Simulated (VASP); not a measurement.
Here is a VASP 6.6.1 calculation.

File INCAR:

```
SYSTEM = SiAu3
ALGO = Normal ; EDIFF = 1E-6
ENCUT = 500 ; GGA = RP
GGA_COMPAT = .False. ; ISIF = 2
ISMEAR = 1 ; LASPH = .True.
LCHARG = .False. ; LREAL = .False.
LWAVE = .False. ; NBANDS = 26
NELM = 120 ; PREC = Accurate
SIGMA = 0.1
```

The input KPOINTS:

```
k-points
0
Gamma
  6 6 6
  0 0 0
```

Contents of POSCAR:

```
SiAu3
1.0
    0.0000000000      3.2857340000      3.2857340000
    3.2857340000      0.0000000000      3.2857340000
    3.2857340000      3.2857340000      0.0000000000
Si Au
1 3
Direct
    0.0000000000      0.0000000000      0.0000000000
    0.2500000000      0.2500000000      0.2500000000
    0.7500000000      0.7500000000      0.7500000000
    0.5000000000      0.5000000000      0.5000000000
```

Potentials or basis: VASP PAW PBE potentials, release 64 (Si, Au).

Launch:

```bash
$ cat potpaw_PBE.64/Si/POTCAR potpaw_PBE.64/Au/POTCAR > POTCAR
$ mpirun -np 1 vasp_std > vasp.out
```

(1) Predict the pressure.

(2) Estimate the band gap on the k mesh.

Results:

(1) 1.8 GPa.

(2) zero (an odd number of electrons rules out a gap without spin polarisation).

Caveat: the PAW data sets were made with another functional, which shifts forces and pressure a little; spin-orbit coupling is left out, which moves the levels of the heavy elements.

Run time: a run of the RPBE single point behind this (4 atoms in its input) took 25 s (wall time) on one MPI rank of Intel Xeon 8481C. The host was shared, so the time is rough.
